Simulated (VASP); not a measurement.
Here is a VASP 6.6.1 calculation.

Contents of INCAR:

```
SYSTEM = Hf7GeO15
  PREC = Accurate
  ENCUT = 520
  EDIFF = 1E-6
  ISMEAR = -1
  SIGMA = 0.01
  LREAL = .FALSE.
  LASPH = .TRUE.
  NELM = 120
  ALGO = Normal
  ISIF = 2
  LWAVE = .FALSE.
  LCHARG = .FALSE.
  GGA = PE
  NELECT = 172.0
  NBANDS = 104
  GGA_COMPAT = .FALSE.
```

KPOINTS

```
Automatic mesh
0
G
  1 1 1
  0 0 0
```

Contents of POSCAR:

```
Hf7GeO15
1.0
   -0.8929106200      5.2124939800      5.2775973300
    4.2687115500      0.0000000000      5.2725637200
    5.1616221700      5.2124939800     -0.0050336100
Hf Ge O
7 1 15
Direct
    0.4491486784      0.2638944576      0.0063586694
    0.9513454452      0.7802507608      0.5119089668
    0.0023583112      0.7839550937      0.9579142186
    0.5195899262      0.2616580820      0.4499068570
    0.0834153109      0.2166380391      0.4805154362
    0.5577479828      0.7415474104      0.9774239652
    0.9900270584      0.2246912664      0.0526734662
    0.4274645242      0.7079921492      0.5589520917
    0.1375383519      0.8371276270      0.6091954375
    0.6168404986      0.3552603954      0.1178038956
    0.1219512058      0.4198833166      0.1348194377
    0.6390182130      0.9109676727      0.6362122535
    0.3824150213      0.6748857814      0.8489657959
    0.8757655405      0.1670899721      0.3893280268
    0.3978977518      0.0508895857      0.3963791643
    0.8956326601      0.5801623107      0.8661811643
    0.3002008305      0.0293231247      0.0490302432
    0.0251475300      0.1362247898      0.7988889503
    0.5483224683      0.6209302570      0.3209420284
    0.1856441276      0.4629353251      0.4634121760
    0.6967553868      0.9686245474      0.9577415233
    0.4576853002      0.3816294936      0.6933365623
    0.9438033634      0.8775742027      0.2085348800
```

Potentials or basis: VASP PAW PBE potentials, release 64 (Hf_pv, Ge_d, O).

Command:

```bash
$ cat potpaw_PBE.64/Hf_pv/POTCAR potpaw_PBE.64/Ge_d/POTCAR potpaw_PBE.64/O/POTCAR > POTCAR
$ mpirun -np 1 vasp_gam > vasp.out
```

Task: Predict the largest force.

Result: 0.171 eV/Å.

Forces in eV/Å, atoms in the order of the input:
```
Hf  -0.064 -0.042 -0.058
Hf   0.057 -0.016  0.059
Hf   0.060 -0.057  0.021
Hf   0.005  0.011  0.018
Hf  -0.087  0.110  0.000
Hf   0.001  0.007  0.098
Hf  -0.029  0.026 -0.027
Ge  -0.004 -0.023  0.003
O    0.084 -0.116 -0.057
O    0.060 -0.009 -0.031
O   -0.059  0.000  0.031
O   -0.002  0.035  0.079
O    0.064  0.105 -0.026
O   -0.076  0.025  0.019
O    0.142 -0.071  0.062
O    0.052  0.015 -0.042
O   -0.013 -0.025  0.045
O   -0.016  0.012 -0.019
O   -0.104 -0.063 -0.046
O   -0.004 -0.004 -0.055
O    0.010  0.007 -0.031
O   -0.046  0.057 -0.083
O   -0.032  0.017  0.042
```

Caveat: the k points lie up to 1.11 Å⁻¹ apart; the cell carries a net charge on a neutralising background, which shifts energy and pressure.

Run time: the PBE single point behind this (23 atoms in its input) took 55 s of wall time on one MPI rank of Intel Xeon 6975P-C (Granite Rapids). The host was shared, so the time is rough.
